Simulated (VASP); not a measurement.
BiO:

```xyz
2
Lattice="1.9999 1.1546 3.1223 -1.9999 1.1546 3.1223 0.0000 -2.3093 3.1223" Properties=species:S:1:pos:R:3 pbc="T T T"
Bi    0.0000    0.0000    0.0681
O     0.0000    0.0000    2.5078
```

Program: VASP 6.6.1. Alike in all runs: task single point; cell as given; k mesh 6 × 6 × 6; cutoff (eV) 600.

Problem. Order these runs on this cell by their pressure, lowest first.
A. level PBE; potentials or basis VASP PAW PBE potentials, release 64 (Bi_d, O); spin off; smearing methfessel-paxton 0.42 eV
B. level PBE; potentials or basis VASP PAW PBE potentials, release 64 (Bi_d, O); spin collinear, ferromagnetic start; fixed moment (μB) 6.0; smearing gaussian 0.1 eV
C. level LDA; potentials or basis VASP PAW LDA potentials, release 64 (Bi_d, O); spin off; smearing gaussian 0.1 eV

Solution. C (-4.9 GPa), A (0.4 GPa), B (51.1 GPa).

Caveats: an odd number of electrons without spin polarisation forces a metal (at least some runs); a magnetic or distorted state may lie lower (at least some runs); the moment is held away from its start (at least some runs); the cell stands under pressure (at least some runs); the total moment is fixed, so each spin has its own Fermi level (at least some runs); the cell stands under tension (at least some runs).

Wall time of the runs with 2 atoms in the input: LDA single point, 15 s; PBE single point (2 runs), 18 to 43 s each. They ran on one MPI rank of Intel Xeon Platinum 8375C (Ice Lake). Launch command: `mpirun -np 1 vasp_std > vasp.out`. Each time covers all that its run computed. The hosts were shared with other jobs, which can slow a run.
